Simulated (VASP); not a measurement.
# TiO2 (P4_2/mnm) in VASP: notebook, part 2 of 2

VASP 6.6.1. Earlier steps stand in the parts before.

**3. Single point, LDA (10.06 Å³/atom)**

INCAR reads:

```
SYSTEM = TiO2
PREC = Accurate ; ENCUT = 520
EDIFF = 1E-6 ; ISMEAR = 0
SIGMA = 0.05 ; LREAL = .False.
LASPH = .True. ; NELM = 100
ALGO = Normal ; ISIF = 2
LWAVE = .False. ; LCHARG = .True.
LELF = .True. ; LVHAR = .True.
NBANDS = 33
```

KPOINTS reads:

```
Automatic mesh
0
Gamma
  8 8 10
  0 0 0
```

POSCAR reads:

```
TiO2
1.0
    4.7356314547      0.0000000000      0.0000000000
    0.0000000000      4.7356314547      0.0000000000
    0.0000000000      0.0000000000      2.6922064820
Ti O
2 4
Direct
    0.0000000000      0.0000000000      0.0000000000
    0.5000000000      0.5000000000      0.5000000000
    0.3039457556      0.3039457556      0.0000000000
    0.1960542444      0.8039457556      0.5000000000
    0.6960542444      0.6960542444      0.0000000000
    0.8039457556      0.1960542444      0.5000000000
```

Potentials or basis: VASP PAW LDA potentials, release 64 (Ti_sv, O).

Launch:

```
$ cat potpaw_LDA.64/Ti_sv/POTCAR potpaw_LDA.64/O/POTCAR > POTCAR
$ mpirun -np 1 vasp_std > vasp.out
```

OUTCAR:

```text
SYSTEM = TiO2
   PREC = Accurate
   ENCUT = 520
   EDIFF = 1E-6
   ISMEAR = 0
   LREAL = .False.
   LASPH = .True.
   NELM = 100
   ISIF = 2

 ion  position               nearest neighbor table
   1  0.000  0.000  0.000-   4 1.88   6 1.88   4 1.88   6 1.88   5 2.04   3 2.04
   2  0.500  0.500  0.500-   3 1.88   5 1.88   3 1.88   5 1.88   4 2.04   6 2.04
   3  0.304  0.304  0.000-   2 1.88   2 1.88   1 2.04
   4  0.196  0.804  0.500-   1 1.88   1 1.88   2 2.04
   5  0.696  0.696  0.000-   2 1.88   2 1.88   1 2.04
   6  0.804  0.196  0.500-   1 1.88   1 1.88   2 2.04
[... 1074 lines left out ...]
  -------------------------------------------------------------------------------------
  Total       -1.9870237     -1.9870237     13.8993809      0.0000000      0.0000000      0.0000000
  in kB      -52.7289918    -52.7289918    368.8432829      0.0000000      0.0000000      0.0000000
  external PRESSURE =      87.7950998 kB  Pullay stress =       0.0000000 kB

 VOLUME and BASIS-vectors are now :
 -----------------------------------------------------------------------------
  energy-cutoff  :      520.00
  volume of cell :       60.38
      direct lattice vectors                 reciprocal lattice vectors
     4.735631455  0.000000000  0.000000000     0.211165081  0.000000000  0.000000000
     0.000000000  4.735631455  0.000000000     0.000000000  0.211165081  0.000000000
     0.000000000  0.000000000  2.692206482     0.000000000  0.000000000  0.371442535

 POSITION                                       TOTAL-FORCE (eV/Angst)
 -----------------------------------------------------------------------------------
      0.00000      0.00000      0.00000         0.000000     -0.000000      0.000000
      2.36782      2.36782      1.34610         0.000000     -0.000000      0.000000
      1.43938      1.43938      0.00000        -0.234164     -0.234164      0.000000
      0.92844      3.80719      1.34610         0.234164     -0.234164      0.000000
      3.29626      3.29626      0.00000         0.234164      0.234164     -0.000000
      3.80719      0.92844      1.34610        -0.234164      0.234164     -0.000000
 -----------------------------------------------------------------------------------
    total drift:                                0.000000      0.000000      0.000000

  FREE ENERGIE OF THE ION-ELECTRON SYSTEM (eV)
  ---------------------------------------------------
  free  energy   TOTEN  =       -58.1614839468 eV

  energy  without entropy=      -58.1614839468  energy(sigma->0) =      -58.16148395
```

OSZICAR:

```text
N       E                     dE             d eps       ncg     rms          rms(c)
DAV:   1     0.647323894566E+03    0.64732E+03   -0.24247E+04  5940   0.172E+03
DAV:   2     0.195450449252E+02   -0.62778E+03   -0.58214E+03  6490   0.515E+02
DAV:   3    -0.693507226962E+02   -0.88896E+02   -0.86589E+02  8038   0.187E+02
DAV:   4    -0.739885890141E+02   -0.46379E+01   -0.46262E+01  8608   0.399E+01
DAV:   5    -0.741456838235E+02   -0.15709E+00   -0.15708E+00  7763   0.611E+00    0.332E+01
DAV:   6    -0.589140372801E+02    0.15232E+02   -0.68656E+01  7748   0.893E+01    0.121E+01
DAV:   7    -0.585556921570E+02    0.35835E+00   -0.14166E+01  7291   0.367E+01    0.109E+01
DAV:   8    -0.581808714332E+02    0.37482E+00   -0.83659E-01  7212   0.104E+01    0.528E+00
DAV:   9    -0.582024308301E+02   -0.21559E-01   -0.50286E-01  8907   0.682E+00    0.213E+00
DAV:  10    -0.581778471708E+02    0.24584E-01   -0.26795E-01  7370   0.645E+00    0.107E+00
DAV:  11    -0.581612598192E+02    0.16587E-01   -0.41647E-02  8264   0.179E+00    0.960E-02
DAV:  12    -0.581615490371E+02   -0.28922E-03   -0.33705E-03  6859   0.381E-01    0.996E-02
DAV:  13    -0.581615102774E+02    0.38760E-04   -0.62966E-04  7126   0.252E-01    0.634E-02
DAV:  14    -0.581614838767E+02    0.26401E-04   -0.11142E-04  7279   0.129E-01    0.554E-03
DAV:  15    -0.581614839468E+02   -0.70157E-07   -0.53988E-06  7406   0.187E-02
   1 F= -.58161484E+02 E0= -.58161484E+02  d E =-.325051E-14
```

stdout:

```text
POSCAR found type information on POSCAR TiO
 POSCAR found :  2 types and       6 ions
 scaLAPACK will be used
 LDA part: xc-table for (Slater(with rela. corr.)+CA(PZ))
 , standard interpolation
 POSCAR, INCAR and KPOINTS ok, starting setup
 FFT: planning ... GRIDC
 FFT: planning ... GRID_SOFT
 FFT: planning ... GRID
 WAVECAR not read
 entering main loop
```

It took 3.3 min on 1 thread of Intel Xeon Platinum 8259CL at 2.50GHz (Skylake/Cascade Lake), shared host; peak memory 0.25 GiB.

What came out:

```yaml
Free_energy: -58.1615 eV
Pressure: 8.8 GPa
Largest_force: 0.331 eV/Å
Band_gap_on_the_k_mesh: 1.87 eV (least direct gap 1.89 eV)
```

Forces in eV/Å, atoms in the order of the input:
```
Ti   0.000  0.000  0.000
Ti   0.000  0.000  0.000
O   -0.234 -0.234  0.000
O    0.234 -0.234  0.000
O    0.234  0.234  0.000
O   -0.234  0.234  0.000
```

Caveat: the stress differs along the axes, from -5 to 37 GPa. A k mesh can miss the band edges.

**4. How close it comes**

Step 2. A measured gap of TiO2 is 3.03 eV (direct; 1.6 K; quoted in “Shallow Valence Band of Rutile GeO2 and P-type Doping”, 2020, arxiv:2011.08928); the calculated 1.78 eV misses it by -1.25 eV. 2 values of this kind are on record in papers (3.03 to 3.05 eV); this one was drawn at random among those near their median. The value is that of LDA on a finite k mesh, which can miss the band edges, without temperature or zero-point motion. Semilocal functionals fall short of measured gaps as a rule.
